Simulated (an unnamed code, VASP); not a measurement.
# Lu: VASP beside the unnamed code

```
Lu
1.0
     5.42680    0.00000    0.00000
    -2.71340    4.69975    0.00000
     0.00000    0.00000    3.39919
Lu
3
Cartesian
  0.0000 0.0000 0.0000
  0.0000 3.1332 1.6996
  2.7134 1.5666 1.6996
```

Alike in both runs: task single point; functional r2SCAN; k mesh 8 × 8 × 11; occupations fermi-dirac, width 0.1 eV; no spin polarisation.

|  | VASP | unnamed code |
| --- | --- | --- |
| version | VASP 6.6.1 | unnamed code |
| potentials or method | VASP PAW PBE potentials, release 64 (Lu) | plane waves (500 eV) with PAW, scalar-relativistic |
| plane-wave cutoff (eV) | 520 | 500 |
| valence electrons in the cell | 75 | 75 |

```tsv
	VASP	unnamed code	unnamed code less VASP
pressure (GPa)	0.3	0.0	-0.35
traceless stress, the component that is largest in VASP (GPa)	0.06	0.06	-0.003
```

VASP's potentials were made for PBE, not for r2SCAN. The functional is the same, so the differences come from potentials, cutoffs and numerics.

Neither program's run includes spin-orbit coupling.

Time and hardware:

- unnamed code: 55 s of wall time on 1 thread of an Intel Xeon Platinum 8259CL (Skylake/Cascade Lake), started by `dft run input.yaml --threads 1 --pin off --max-ram 3584MiB --backend cpu --events-out ev --progress --plain --runs-dir out`.

Each time is that of a single run on a host shared with other jobs, which can slow it. A run may also have computed things that aren't shown. The unnamed code was a development build.
